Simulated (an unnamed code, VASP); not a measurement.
# Two plane-wave programs on MnH2

File INCAR:

```
SYSTEM = MnH2
PREC = Accurate
ENCUT = 600
EDIFF = 1E-6
ISMEAR = 0
SIGMA = 0.1
LREAL = .False.
LASPH = .True.
NELM = 150
ALGO = Normal
ISIF = 3
LWAVE = .False.
LCHARG = .False.
ISPIN = 2
MAGMOM = 1.03 -1.03 0 0 0 0
LORBIT = 11
LMAXMIX = 4
GGA = PE
IBRION = 2
NSW = 100
EDIFFG = -0.01
```

Contents of KPOINTS:

```
Automatic mesh
0
Gamma
  12 12 12
  0 0 0
```

File POSCAR:

```
MnH2
1.0
    0.0000000000      2.5671390801      2.5671390801
    2.5671390801      0.0000000000      2.5671390801
    2.5671390801      2.5671390801      0.0000000000
Mn H
2 4
Direct
    0.5000000000      0.5000000000      0.5000000000
    0.2500000000      0.2500000000      0.2500000000
    0.8750046411      0.3749860766      0.8750046411
    0.8750046411      0.8750046411      0.3749860766
    0.8750046411      0.8750046411      0.8750046411
    0.3749860766      0.8750046411      0.8750046411
```

Input for the unnamed code:

```yaml
crystal:
  lattice:
    - [0.0, 2.5671390801, 2.5671390801]
    - [2.5671390801, 0.0, 2.5671390801]
    - [2.5671390801, 2.5671390801, 0.0]
  atoms:
    - { symbol: Mn, position: [0.5, 0.5, 0.5], spin: 1.03 }
    - { symbol: Mn, position: [0.25, 0.25, 0.25], spin: -1.03 }
    - { symbol: H, position: [0.8750046411, 0.3749860766, 0.8750046411] }
    - { symbol: H, position: [0.8750046411, 0.8750046411, 0.3749860766] }
    - { symbol: H, position: [0.8750046411, 0.8750046411, 0.8750046411] }
    - { symbol: H, position: [0.3749860766, 0.8750046411, 0.8750046411] }
basis:
  ecutwfc: 420
kpoints:
  mp_grid: { grid: [12, 12, 12] }
hamiltonian:
  xc: pbe
scf:
  occupations: { method: gaussian, width: 0.1 }
output:
  forces: true
  stress: true
  eigenvalues: true
  populations: true
  write_density: true
  write_potential: true
  elf: true
  volumetric_format: npy
magnetization:
  spin_polarized: true
relax:
  adjacent_minimum: "off"
  f_tol: 0.01
  max_steps: 80
  cell: { stress_tol: 0.05 }
```

Change from the starting cell: species swapped into the YMn2 type (Fd-3m, No. 227).

Alike in both runs: task relaxation of cell and atoms; functional PBE; k mesh 12 × 12 × 12; occupations gaussian, width 0.1 eV; collinear spin.

|  | VASP | unnamed code |
| --- | --- | --- |
| version | VASP 6.6.1 | unnamed code |
| potentials or method | VASP PAW PBE potentials, release 64 (Mn_pv, H) | scalar-relativistic, plane waves, PAW |
| plane-wave cutoff (eV) | 600 | 420 |
| valence electrons in the cell | 30 | 34 |

```tsv
	VASP	unnamed code	unnamed code less VASP
gap on the k mesh at the Fermi level, each at its own relaxed structure (eV)	none	none	-
net moment per atom (μB)	0.00	0.00	0.000
size of the moment on the site where the two differ most (μB)	1.12	1.00	-0.122
relaxed volume (Å³/atom)	5.66	5.65	-0.003
relaxed length of the cell vector where the two differ most in proportion (Å)	3.634	3.633	-0.0007
```

Site moments also hang on the region over which each program counts them. A gap of «none» marks a metal or a gap that the smearing closes. VASP's potentials hold 30 valence electrons a cell and the unnamed code's 34, so a difference there can come from the potentials and not from the codes.

Cost of the runs:

|  | unnamed code | VASP |
| --- | --- | --- |
| wall time | 51 s | not given |
| run on | 1 thread | 1 core |
| processor | Intel Xeon Platinum 8488C (Sapphire Rapids) | Intel Xeon Platinum 8488C (Sapphire Rapids) |
| launch command | `dft run input.yaml --threads 1 --pin off --max-ram 2048MiB --backend cpu --events-out ev --progress --plain --runs-dir out` | `mpirun -np 1 vasp_std > vasp.out` |

Each run was timed once on a shared host, so it is rough. The unnamed code's time covers its whole relaxation, of 4 steps. The unnamed code was a development build.
